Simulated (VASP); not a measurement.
HgTe: single point with PBE

The system is HgTe.

```
Hg Te
1.0
     0.00000    3.32544    3.32544
     3.32544    0.00000    3.32544
     3.32544    3.32544    0.00000
Hg Te
1 1
Direct
  0.00000 0.00000 0.00000
  0.25000 0.25000 0.25000
```

```
Program                : VASP 6.6.1
Task                   : single point
Functional             : PBE
Potentials or basis    : VASP PAW PBE potentials, release 64 (Hg, Te)
Cutoff                 : 500 eV
k mesh                 : 12 × 12 × 12
Occupations            : gaussian, width 0.1 eV
Spin                   : no spin polarisation
Dipole correction      : no
Further INCAR settings : ALGO = Normal; EDIFF = 1e-06; NBANDS = 16
```

The pressure is 0.0 GPa and the band gap on the k mesh is zero (filled and empty bands touch).

Levels at points of the mesh, in eV from the Fermi level:
```csv
k point,band 7,band 8,band 9,band 10,band 11,band 12
"(0.00, 0.00, 0.00)",-1.00,-0.07,-0.07,-0.07,4.30,4.30
"(0.50, 0.00, 0.00)",-5.02,-0.90,-0.90,0.63,5.04,5.04
"(0.50, 0.50, 0.00)",-5.05,-2.00,-2.00,1.84,2.64,7.85
```

Run time: 59 s on 1 thread of Intel Xeon 8481C (shared host), peak memory 0.26 GiB.

Caveat: semilocal functionals underestimate gaps, and a narrow one can read as zero; spin-orbit coupling is left out, which moves the levels of the heavy elements.
